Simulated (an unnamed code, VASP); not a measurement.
## Two plane-wave programs on Sc4Ta

The input INCAR:

```
  PREC = Accurate
  ENCUT = 600
  EDIFF = 1E-7
  ISMEAR = 0
  SIGMA = 0.1
  LREAL = F
  LASPH = T
  NELM = 60
  ALGO = Normal
  ISIF = 3
  LWAVE = F
  LCHARG = F
  GGA = PE
  IBRION = 2
  NSW = 90
  EDIFFG = -0.04
```

The input KPOINTS:

```
regular mesh
0
Gamma
  6 6 4
```

The input POSCAR:

```
Sc4Ta
1.0
    4.0536734400      0.0000000000      0.0000000000
   -2.0268367200      3.5105841800      0.0000000000
    0.0000000000      0.0000000000      6.6135393200
Sc Ta
4 1
Direct
    0.3333333300      0.6666666700      0.7272647000
    0.3333333300      0.6666666700      0.2727353000
    0.6666666700      0.3333333300      0.2727353000
    0.6666666700      0.3333333300      0.7272647000
    0.0000000000      0.0000000000      0.0000000000
```

Input for the unnamed code:

```yaml
crystal:
  lattice:
    - [4.05367344, 0.0, 0.0]
    - [-2.02683672, 3.51058418, 0.0]
    - [0.0, 0.0, 6.61353932]
  atoms:
    - { symbol: Sc, position: [0.33333333, 0.66666667, 0.7272647] }
    - { symbol: Sc, position: [0.33333333, 0.66666667, 0.2727353] }
    - { symbol: Sc, position: [0.66666667, 0.33333333, 0.2727353] }
    - { symbol: Sc, position: [0.66666667, 0.33333333, 0.7272647] }
    - { symbol: Ta, position: [0.0, 0.0, 0.0] }
basis:
  ecutwfc: 420
kpoints:
  mp_grid: { grid: [6, 6, 4] }
hamiltonian:
  xc: pbe
scf:
  occupations: { method: gaussian, width: 0.1 }
  lower_state_search: "off"
output:
  forces: true
  stress: true
  eigenvalues: true
relax:
  adjacent_minimum: "off"
  f_tol: 0.04
  max_steps: 70
  cell: { stress_tol: 0.4 }
```

Alike in both runs: task relaxation of cell and atoms; functional PBE; k mesh 6 × 6 × 4; occupations gaussian, width 0.1 eV; no spin polarisation.

|  | VASP | unnamed code |
| --- | --- | --- |
| version | VASP 6.6.1 | unnamed code |
| potentials or method | VASP PAW PBE potentials, release 64 (Sc_sv, Ta_pv), cutoff 600 eV | scalar-relativistic, plane waves, PAW |
| valence electrons in the cell | 55 | 57 |

```tsv
	VASP	unnamed code	unnamed code less VASP
gap on the k mesh at the Fermi level, each at its own relaxed structure (eV)	none	none	-
relaxed volume (Å³/atom)	25.35	25.35	-0.004
relaxed cell length with the largest relative difference (Å)	6.234	6.229	-0.0047
```

A gap of «none» marks a metal or a gap that the smearing closes. VASP's potentials hold 55 valence electrons a cell and the unnamed code's 57, so a difference there can come from the potentials and not from the codes.

Spin-orbit coupling is off throughout. Noted on VASP's run: the volume moved by over 15 %.

Run times:

- unnamed code: 38 s of wall time on 1 thread of an Arm Neoverse V2, started by `dft run input.yaml --threads 1 --pin off --max-ram 2560MiB --backend cpu --events-out ev --progress --plain --runs-dir out`.

Each run was timed once on a host shared with other jobs, which can slow it. The unnamed code's time covers its whole relaxation, of 9 steps. The unnamed code was a development build.
